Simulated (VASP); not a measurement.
MgO, 2 atoms in the cell. The structure is cubic, space group Fm-3m (No. 225). Conventional cell: a = 4.180 Å, b = 4.180 Å, c = 4.180 Å, α = 90.00°, β = 90.00°, γ = 90.00°. Mg (site symmetry m-3m) has 6 O at 2.09 Å within 2.8 Å. Within 2.8 Å of O (site symmetry m-3m) lie 6 Mg at 2.09 Å. 

* Program: VASP 6.6.1
* Task: single point
* Functional: LDA
* Potentials or basis: VASP PAW LDA potentials, release 64 (Mg, O)
* Cutoff: 600 eV
* k mesh: 10 × 10 × 10
* Occupations: gaussian, width 0.01 eV
* Spin: no spin polarisation
* Dipole correction: no
* Further INCAR settings: ALGO = Normal; EDIFF = 1e-06; NBANDS = 11

Potentials or basis: VASP PAW LDA potentials, release 64 (Mg, O).

Launch:

```console
$ cat potpaw_LDA.64/Mg/POTCAR potpaw_LDA.64/O/POTCAR > POTCAR
$ mpirun -np 1 vasp_std > vasp.out
```

Hardware: 1 thread of Intel Xeon 8481C, on a shared host.

Task: How long does it take, and how much memory?

Result: It took 7.3 s on 1 thread of Intel Xeon 8481C, with other jobs on the host, peak memory 0.13 GiB. Counts: scf iterations 11, k points 47.
